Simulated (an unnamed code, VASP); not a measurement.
## One calculation of P, two programs

The input POSCAR:

```
P
1.0
    3.0087494347      0.0000000000      0.0000000000
    0.0000000000     31.9381146157      0.0000000000
    0.0000000000      0.0000000000      5.5174540868
P
4
Direct
    0.0000000000      0.9702614300      0.5921507200
    0.0000000000      0.0297385700      0.4078492800
    0.5000000000      0.0297385700      0.0921507200
    0.5000000000      0.9702614300      0.9078492800
```

The input INCAR.step1:

```
PREC = Accurate ; ENCUT = 520
ISMEAR = 0 ; SIGMA = 0.05
LREAL = False ; LASPH = True
NELM = 80 ; NBANDS = 18
GGA = PE ; ALGO = Normal
EDIFF = 1E-4 ; LWAVE = True
LCHARG = False
```

File INCAR.step2:

```
PREC = Accurate ; ENCUT = 520
EDIFF = 1E-6 ; ISMEAR = 0
SIGMA = 0.05 ; LREAL = False
LASPH = True ; NELM = 80
ALGO = Normal ; ISIF = 2
LWAVE = False ; LCHARG = False
METAGGA = R2SCAN ; LMIXTAU = True
NBANDS = 18 ; ISTART = 1
```

The input KPOINTS:

```
Automatic mesh
0
Gamma
  10 1 8
```

Input for the unnamed code:

```yaml
crystal:
  lattice:
    - [3.0087494347, 0.0, 0.0]
    - [0.0, 31.9381146157, 0.0]
    - [0.0, 0.0, 5.5174540868]
  atoms:
    - { symbol: P, position: [0.0, 0.97026143, 0.59215072] }
    - { symbol: P, position: [0.0, 0.02973857, 0.40784928] }
    - { symbol: P, position: [0.5, 0.02973857, 0.09215072] }
    - { symbol: P, position: [0.5, 0.97026143, 0.90784928] }
basis:
  ecutwfc: 500
kpoints:
  mp_grid: { grid: [10, 1, 8] }
hamiltonian:
  xc: r2scan
scf:
  occupations: { method: gaussian, width: 0.05 }
output:
  forces: true
  stress: true
  eigenvalues: true
```

Alike in both runs: task single point; functional r2SCAN; k mesh 10 × 1 × 8; occupations gaussian, width 0.05 eV; no spin polarisation.

|  | VASP | unnamed code |
| --- | --- | --- |
| version | VASP 6.6.1 | unnamed code |
| potentials or method | VASP PAW PBE potentials, release 64 (P) | scalar-relativistic, plane waves, PAW |
| plane-wave cutoff (eV) | 520 | 500 |
| valence electrons in the cell | 20 | 20 |

|  | VASP | unnamed code | unnamed code less VASP |
| --- | --- | --- | --- |
| gap on the k mesh at the Fermi level (eV) | none | none | - |
| rms of the force components (eV/Å) | 1.267 | 1.264 | -0.0027 |

VASP's potentials were made for PBE, not for r2SCAN. Atom by atom the forces differ by 0.053 eV/Å (rms over components). A gap of «none» marks a metal or a gap that the smearing closes.

Time and hardware:

- unnamed code: 35 s of wall time on 1 thread of an Arm Neoverse V2, started by `dft run input.yaml --threads 1 --pin off --max-ram 2560MiB --backend cpu --events-out ev --progress --plain --runs-dir out`.

Each time is that of a single run on a host shared with other jobs, which can slow it. A time includes anything else that the run computed. The unnamed code was a development build.
